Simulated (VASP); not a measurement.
# KNd2Sb3 (P1) in VASP: single point with PBE

Aim: the single point of KNd2Sb3 with PBE.

Everything below comes from runs of VASP 6.6.1. Logs are shortened: lines on timing, memory, paths and dates and some standing lists are left out, and cuts for length are marked.

### 1 The cell of the first run

The typed cell holds 12 atoms: a = 4.868 Å, b = 8.404 Å, c = 11.112 Å, α = 89.98°, β = 90.01°, γ = 90.05°.

### 2 Single point, PBE

File INCAR:

```
  ALGO = Normal
  EDIFF = 1E-6
  ENCUT = 500
  GGA = PE
  GGA_COMPAT = F
  ISIF = 2
  ISMEAR = 0
  LASPH = T
  LCHARG = T
  LELF = T
  LMAXMIX = 6
  LREAL = F
  LVHAR = T
  LWAVE = F
  NBANDS = 58
  NELM = 200
  PREC = Accurate
  SIGMA = 0.1
```

File KPOINTS:

```
k-points
0
Gamma
  4 2 2
```

File POSCAR:

```
KNd2Sb3
1.0
    4.8681441060     -0.0022278376     -0.0003071624
   -0.0036707578      8.4039690673      0.0011244781
   -0.0004837199      0.0016195384     11.1119251389
K Nd Sb
2 4 6
Direct
    0.5001858273      0.1662082339     -0.0000950715
    0.9997833877      0.6662450387      0.0000444174
    0.9997866511      0.3335000839      0.3330721639
    0.4999007580      0.8341023223      0.3330292644
    0.9999384817      0.3338928415      0.6669928877
    0.4999309396      0.8334940335      0.6669519106
    1.0001390175     -0.0003254783      0.5002755802
    0.5001052949      0.4997184243      0.4997927022
    1.0001382488     -0.0001367426      0.7884981809
    0.5001272675      0.4998430615      0.7888125144
    1.0000575727      0.0000338233      0.2111076499
    0.4999065529      0.5000910245      0.2115177998
```

Potentials or basis: VASP PAW PBE potentials, release 64 (K_sv, Nd_3, Sb), 4f in core.

Launch:

```
> cat potpaw_PBE.64/K_sv/POTCAR potpaw_PBE.64/Nd_3/POTCAR potpaw_PBE.64/Sb/POTCAR > POTCAR
> mpirun -np 1 vasp_std > vasp.out
```

OUTCAR:

```text
EDIFF = 1E-6
   ENCUT = 500
   GGA = PE
   ISIF = 2
   ISMEAR = 0
   LASPH = T
   LREAL = F
   NELM = 200
   PREC = Accurate

 ion  position               nearest neighbor table
   1  0.500  0.166  1.000-  10 3.66  11 3.66  11 3.66   9 3.66   9 3.66  12 3.66
   2  1.000  0.666  0.000-  11 3.66  10 3.66   9 3.66  12 3.66  12 3.66  10 3.66
   3  1.000  0.334  0.333-  11 3.11  12 3.12  12 3.12   8 3.36   8 3.36   7 3.36   5 3.71
   4  0.500  0.834  0.333-  11 3.11  12 3.12  11 3.12   7 3.36   7 3.36   8 3.37   6 3.71
   5  1.000  0.334  0.667-  10 3.11   9 3.11  10 3.12   8 3.36   8 3.36   7 3.37   3 3.71
   6  0.500  0.833  0.667-  10 3.11   9 3.11   9 3.12   7 3.36   7 3.36   8 3.36   4 3.71
   7  0.000  1.000  0.500-   9 3.20  11 3.21   6 3.36   6 3.36   4 3.36   4 3.36   3 3.36   5 3.37

   8  0.500  0.500  0.500-  12 3.20  10 3.21   3 3.36   3 3.36   5 3.36   5 3.36   6 3.36   4 3.37

   9  0.000  1.000  0.788-   5 3.11   6 3.11   6 3.12   7 3.20   2 3.66   1 3.66   1 3.66
  10  0.500  0.500  0.789-   6 3.11   5 3.11   5 3.12   8 3.21   1 3.66   2 3.66   2 3.66
  11  0.000  0.000  0.211-   3 3.11   4 3.11   4 3.12   7 3.21   2 3.66   1 3.66   1 3.66
  12  0.500  0.500  0.212-   4 3.12   3 3.12   3 3.12   8 3.20   2 3.66   2 3.66   1 3.66

  LATTYP: Found a triclinic cell.
 ALAT       =     4.8681446255
 B/A-ratio  =     2.4919230232
 C/A-ratio  =     1.7263188732
 COS(alpha) =     0.0001028492
 COS(beta)  =     0.0008944328
 COS(gamma) =     0.4011987736

  Lattice vectors:

 A1 = (   4.8681441060,  -0.0022278376,  -0.0003071624)
 A2 = (   4.8676603861,  -0.0006082992,  11.1116179765)
 A3 = (   0.0036707578,  -8.4039690673,  -0.0011244781)

Analysis of symmetry for initial positions (statically):
=====================================================================
 Subroutine PRICEL returns:
 Original cell was already a primitive cell.

 Routine SETGRP: Setting up the symmetry group for a
 triclinic supercell.

 Subroutine GETGRP returns: Found  1 space group operations
 (whereof  1 operations were pure point group operations)
 out of a pool of  2 trial point group operations.

The static configuration has the point symmetry C_1 .

Analysis of symmetry for dynamics (positions and initial velocities):
=====================================================================
 Subroutine PRICEL returns:
 Original cell was already a primitive cell.

 Routine SETGRP: Setting up the symmetry group for a
 triclinic supercell.

 Subroutine GETGRP returns: Found  1 space group operations
 (whereof  1 operations were pure point group operations)
 out of a pool of  2 trial point group operations.

The dynamic configuration has the point symmetry C_1 .

 Subroutine INISYM returns: Found  1 space group operations
 (whereof  1 operations are pure point group operations),
 and found     1 'primitive' translations

----------------------------------------------------------------------------------------

                                     Primitive cell

  volume of cell :     454.6080

  direct lattice vectors                    reciprocal lattice vectors
     4.868144106 -0.002227838 -0.000307162     0.205417132  0.000089723  0.000008929
    -0.003670758  8.403969067  0.001124478     0.000054454  0.118991421 -0.000017340
    -0.000483720  0.001619538 11.111925139     0.000005673 -0.000012039  0.089993409

  length of vectors
     4.868144625  8.403969944 11.111925267     0.205417152  0.118991434  0.089993410

  position of ions in fractional coordinates (direct lattice)
     0.500185827  0.166208234  0.999904929
     0.999783388  0.666245039  0.000044417
     0.999786651  0.333500084  0.333072164
     0.499900758  0.834102322  0.333029264
     0.999938482  0.333892842  0.666992888
     0.499930940  0.833494034  0.666951911
     0.000139017  0.999674522  0.500275580
     0.500105295  0.499718424  0.499792702
     0.000138249  0.999863257  0.788498181
     0.500127267  0.499843062  0.788812514
     0.000057573  0.000033823  0.211107650
     0.499906553  0.500091025  0.211517800

  ion indices of the primitive-cell ions
   primitive index   ion index
                 1           1
                 2           2
                 3           3
                 4           4
                 5           5
                 6           6
                 7           7
                 8           8
                 9           9
                10          10
                11          11
                12          12

----------------------------------------------------------------------------------------

 KPOINTS: k-points

Automatic generation of k-mesh.
 Grid dimensions read from file:
 generate k-points for:    4    2    2

 Generating k-lattice:

  Cartesian coordinates                     Fractional coordinates (reciprocal lattice)
     0.051354283  0.000022431  0.000002232     0.250000000 -0.000000000 -0.000000000
     0.000027227  0.059495710 -0.000008670     0.000000000  0.500000000 -0.000000000
     0.000002836 -0.000006019  0.044996704     0.000000000  0.000000000  0.500000000

  Length of vectors
     0.051354288  0.059495717  0.044996705

  Shift w.r.t. Gamma in fractional coordinates (k-lattice)
     0.000000000  0.000000000  0.000000000

 Subroutine IBZKPT returns following result:
 ===========================================

 Found     12 irreducible k-points:

 Following reciprocal coordinates:
            Coordinates               Weight
  0.000000  0.000000  0.000000      1.000000
  0.250000 -0.000000 -0.000000      2.000000
  0.500000 -0.000000 -0.000000      1.000000
 -0.000000  0.500000 -0.000000      1.000000
  0.250000  0.500000 -0.000000      2.000000
  0.500000  0.500000  0.000000      1.000000
  0.000000 -0.000000  0.500000      1.000000
  0.250000 -0.000000  0.500000      2.000000
  0.500000 -0.000000  0.500000      1.000000
 -0.000000  0.500000  0.500000      1.000000
  0.250000  0.500000  0.500000      2.000000
  0.500000  0.500000  0.500000      1.000000
   k-points           NKPTS =     12   k-points in BZ     NKDIM =     12   number of bands    NBANDS=     58
   number of dos      NEDOS =    301   number of ions     NIONS =     12
   total plane-waves  NPLWV = 193536
   dimension x,y,z NGX =    36 NGY =   64 NGZ =   84
   dimension x,y,z NGXF=    72 NGYF=  128 NGZF=  168
   ions per type =               2   4   6
   NGX,Y,Z   is equivalent  to a cutoff of  12.29, 12.66, 12.57 a.u.
   NGXF,Y,Z  is equivalent  to a cutoff of  24.59, 25.32, 25.13 a.u.
 SYSTEM =  unknown system
   PREC   = accura    normal or accurate (medium, high low for compatibility)
   ISTART =      0    job   : 0-new  1-cont  2-samecut
   ICHARG =      2    charge: 1-file 2-atom 10-const
   ISPIN  =      1    spin polarized calculation?
   LNONCOLLINEAR =      F non collinear calculations
   LSORBIT =      F    spin-orbit coupling
   LASPH  =      T    aspherical Exc in radial PAW
   ENCUT  =  500.0 eV  36.75 Ry    6.06 a.u.   8.88 15.32 20.26*2*pi/ulx,y,z
   NELM   =    200;   NELMIN=  2; NELMDL= -5     # of ELM steps
   EDIFF  = 0.1E-05   stopping-criterion for ELM
   LREAL  =      F    real-space projection
   EDIFFG = 0.1E-04   stopping-criterion for IOM
   NSW    =      0    number of steps for IOM
   IBRION =     -1    ionic relax: 0-MD 1-quasi-New 2-CG
   NFREE  =      0    steps in history (QN), initial steepest desc. (CG)
   ISIF   =      2    stress and relaxation
   ISYM   =      2    0-nonsym 1-usesym 2-fastsym
   POTIM  = 0.5000    time-step for ionic-motion
   TEBEG  =    0.0;   TEEND  =   0.0 temperature during run
   PSTRESS=    0.0 pullay stress
   NELECT =      92.0000    total number of electrons
   NUPDOWN=      -1.0000    fix difference up-down
   EMIN   =  10.00;   EMAX   =-10.00  energy-range for DOS
   EFERMI =   0.00;   METHOD = LEGACY
   ISMEAR =     0;   SIGMA  =   0.10  broadening in eV -4-tet -1-fermi 0-gaus
   EFERMI_NEDOS =   21; number of points for ismear=-14 and -15
   IALGO  =     38    algorithm
   IMIX   =      4    mixing-type and parameters
     AMIX     =   0.40;   BMIX     =  1.00
     AMIX_MAG =   1.60;   BMIX_MAG =  1.00
  volume/ion in A,a.u.               =      37.88       255.65
  Fermi-wavevector in a.u.,A,eV,Ry     =   0.961151  1.816313 12.569222  0.923812
  Thomas-Fermi vector in A             =   2.090498
   LORBIT       =      0    0 simple, 1 ext, 2 COOP (PROOUT), +10 PAW based schemes
   GGA     = PE    functional components
   LHFCALC =     F    Hartree Fock is set to
   AEXX    =    0.0000 exact exchange contribution
   IVDW    =     0    specifies the selected vdW correction
   LEPSILON=     F    determine dielectric tensor
   LRPA    =     F    only Hartree local field effects (RPA)
 non-spin polarized calculation
 Gauss-broadening in eV      SIGMA  =   0.10
  energy-cutoff  :      500.00
  volume of cell :      454.61
 maximum number of plane-waves:     11584
 NGX is ok and might be reduce to    36

 number of electron      92.0000000 magnetization

 Free energy of the ion-electron system (eV)
  ---------------------------------------------------
  ext. energy  EPLUGINS =         0.00000000
  ---------------------------------------------------
  free energy    TOTEN  =       -55.08906993 eV

  energy without entropy =      -55.08906993  energy(sigma->0) =      -55.08906993

 E-fermi :   3.4119     XC(G=0):  -8.4227

 val. band max:        2.9924016579   @ k =   0.2500  -0.0000   0.5000
 cond. band min:       3.8360788871   @ k =   0.5000   0.5000   0.0000
 fundamental gap:      0.8436772291
 Fermi energy:         3.4119134431

 k-point     1 :       0.0000    0.0000    0.0000
  band No.  band energies     occupation
      1     -34.8987      2.00000
      2     -34.8960      2.00000
      3     -34.8807      2.00000
      4     -34.8781      2.00000
      5     -27.3213      2.00000
      6     -27.3195      2.00000
[... 50 lines left out ...]
     57       5.8928      0.00000
     58       5.9370      0.00000

 k-point     2 :       0.2500   -0.0000   -0.0000
  band No.  band energies     occupation
      1     -34.8976      2.00000
      2     -34.8957      2.00000
      3     -34.8797      2.00000
      4     -34.8779      2.00000
      5     -27.3206      2.00000
      6     -27.3193      2.00000
[... 50 lines left out ...]
     57       6.0552      0.00000
     58       6.2035      0.00000

 k-point     3 :       0.5000   -0.0000   -0.0000
  band No.  band energies     occupation
      1     -34.8962      2.00000
      2     -34.8959      2.00000
      3     -34.8783      2.00000
      4     -34.8780      2.00000
      5     -27.3197      2.00000
      6     -27.3194      2.00000
[... 484 lines left out ...]
      3     -34.8789      2.00000
      4     -34.8786      2.00000
      5     -27.3201      2.00000
      6     -27.3198      2.00000
[... 50 lines left out ...]
     57       5.9442      0.00000
     58       6.0028      0.00000

 k-point    12 :       0.5000    0.5000    0.5000
  band No.  band energies     occupation
      1     -34.8962      2.00000
      2     -34.8959      2.00000
      3     -34.8783      2.00000
      4     -34.8780      2.00000
      5     -27.3197      2.00000
      6     -27.3194      2.00000
[... 50 lines left out ...]
     57       5.7308      0.00000
     58       5.7892      0.00000

------------------------ aborting loop because EDIFF is reached ----------------------------------------

  FORCE on cell =-STRESS in cart. coord.  units (eV):
  Direction    XX          YY          ZZ          XY          YZ          ZX
  --------------------------------------------------------------------------------------
  -------------------------------------------------------------------------------------
  Total        0.5525989      0.4782082      0.4052969      0.0293787     -0.0064599      0.0024302
  in kB        1.9475271      1.6853515      1.4283898      0.1035396     -0.0227665      0.0085646
  external PRESSURE =       1.6870895 kB  Pullay stress =       0.0000000 kB

 VOLUME and BASIS-vectors are now :
 -----------------------------------------------------------------------------
  energy-cutoff  :      500.00
  volume of cell :      454.61
      direct lattice vectors                 reciprocal lattice vectors
     4.868144106 -0.002227838 -0.000307162     0.205417132  0.000089723  0.000008929
    -0.003670758  8.403969067  0.001124478     0.000054454  0.118991421 -0.000017340
    -0.000483720  0.001619538 11.111925139     0.000005673 -0.000012039  0.089993409

 POSITION                                       TOTAL-FORCE (eV/Angst)
 -----------------------------------------------------------------------------------
      2.43388      1.39731     11.11090         0.000030      0.001427      0.000822
      4.86464      5.59688      0.00094         0.001830      0.000081      0.000469
      4.86572      2.80104      3.70114         0.000228      0.004869      0.004088
      2.43037      7.00920      3.70138        -0.000344     -0.003546      0.004068
      4.86630      2.80488      7.41164        -0.000376      0.001708     -0.006339
      2.43035      7.00462      7.41190        -0.000049     -0.001287     -0.005369
     -0.00323      8.40204      5.56015        -0.000672     -0.000405     -0.003350
      2.43251      4.19931      5.55407        -0.001030     -0.001703      0.000304
     -0.00338      8.40410      8.76286         0.000071      0.000968      0.017565
      2.43248      4.20083      8.76563        -0.000336      0.000006      0.017221
      0.00018      0.00063      2.34581         0.000125     -0.001746     -0.014227
      2.43168      4.20198      2.35078         0.000522     -0.000372     -0.015252
 -----------------------------------------------------------------------------------
    total drift:                                0.000064      0.000486     -0.000012

  FREE ENERGIE OF THE ION-ELECTRON SYSTEM (eV)
  ---------------------------------------------------
  free  energy   TOTEN  =       -55.0890699319 eV

  energy  without entropy=      -55.0890699316  energy(sigma->0) =      -55.08906993
```

Run time: 8.2 min. Hardware: 1 thread of Intel Xeon Platinum 8259CL at 2.50GHz (Skylake/Cascade Lake), shared host; peak memory 0.6 GiB.

Results:

* Free energy: -55.0891 eV
* Pressure: 0.2 GPa
* Largest force: 0.018 eV/Å
* Band gap on the k mesh: 0.84 eV

Forces on the atoms (eV/Å):
```
K    0.000  0.001  0.001
K    0.002  0.000  0.000
Nd   0.000  0.005  0.004
Nd   0.000 -0.004  0.004
Nd   0.000  0.002 -0.006
Nd   0.000 -0.001 -0.005
Sb  -0.001  0.000 -0.003
Sb  -0.001 -0.002  0.000
Sb   0.000  0.001  0.018
Sb   0.000  0.000  0.017
Sb   0.000 -0.002 -0.014
Sb   0.001  0.000 -0.015
```

Caveat: spin-orbit coupling is left out, which moves the levels of the heavy elements; the 4f electrons are frozen in the core, so they carry no moment and show no levels. Spin polarisation is off, so any magnetic state and its effect on volume and gap are missing.
